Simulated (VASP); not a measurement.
## SiTe2: single point with LDA

Crystal: SiTe2.

```xyz
3
Lattice="0.0000 3.3209 3.3209 3.3209 0.0000 3.3209 3.3209 3.3209 0.0000" Properties=species:S:1:pos:R:3 pbc="T T T"
Si    0.0000    0.0000    0.0000
Te    1.6604    1.6604    1.6604
Te    4.9813    4.9813    4.9813
```

```
Program             : VASP 6.6.1
Task                : single point
Functional          : LDA
Potentials or basis : VASP PAW LDA potentials, release 64 (Si, Te)
Cutoff              : 500 eV
k mesh              : 12 × 12 × 12
Occupations         : fermi-dirac, width 0.15 eV
Spin                : no spin polarisation
```

```yaml
Pressure: 4.8 GPa
Band_gap_on_the_k_mesh: zero (bands 8 and 9 overlap by 3.45 eV)
```

Levels at points of the mesh, in eV from the Fermi level:
```csv
k point,band 5,band 6,band 7,band 8,band 9,band 10,band 11,band 12
"(0.00, 0.00, 0.00)",-3.87,-3.87,-2.25,-2.25,-2.25,1.42,1.42,1.42
"(0.50, 0.00, 0.00)",-4.17,-2.88,-2.88,-2.88,1.37,3.13,3.13,4.04
"(0.50, 0.50, 0.00)",-5.96,-2.69,0.85,0.85,2.34,2.34,3.93,3.93
```

Wall time 65 s on 1 thread of Intel(R) Xeon(R) Processor (Emerald Rapids) (shared host), peak memory 0.21 GiB.

Caveat: the cell stands under pressure; spin-orbit coupling is left out, which moves the levels of the heavy elements.
